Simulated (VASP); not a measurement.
CuO:

```
Cu O
1.0
     2.34185   -1.71130    0.00000
     2.34185    1.71130    0.00000
    -0.85003    0.00000    5.05787
Cu O
2 2
Direct
  0.00000 0.50000 0.00000
  0.50000 0.00000 0.50000
  0.58160 0.41840 0.25000
  0.41840 0.58160 0.75000
```

Base run:

| Item | Value |
| --- | --- |
| Program | VASP 6.6.1 |
| Functional | LDA |
| Potentials or basis | VASP PAW LDA potentials, release 64 (Cu, O) |
| Cutoff | 600 eV |
| k mesh | 7 × 7 × 4 |
| Occupations | gaussian, width 0.05 eV |
| Spin | collinear spin, ferromagnetic start |
| Starting moments | [0.69, 0.69, 0.45, 0.45] μB |
| Fixed moment | 2.2 μB |
| Hubbard terms | Cu d U = 4.0 eV |

Its results: pressure -8.6 GPa; site moments Cu +0.66; O +0.37 μB; largest force 0.226 eV/Å.

Task: The run is repeated on the same cell with these changes: fixed moment from 2.2 μB to 1.8 μB; moments at the start from [0.69, 0.69, 0.45, 0.45] to [0.6, 0.6, 0.36, 0.36]. What comes out?

Result: Pressure -10.9 GPa; site moments Cu +0.57; O +0.29 μB; largest force 0.311 eV/Å.

Caveats: the total moment is fixed, so each spin has its own Fermi level and the state may be an excited one; the cell stands under tension (at least some runs); the stress differs along the axes, from -13 to -7 GPa (at least some runs).

Timing: of two timed runs behind this (LDA+U single point; inputs of 4 atoms), the shorter took 3.6 min of wall time and the longer 4.1 min, on one MPI rank of virtual AMD Turin. Launch command: `mpirun -np 1 vasp_std > vasp.out`. The hosts were shared with other jobs, which can slow a run.
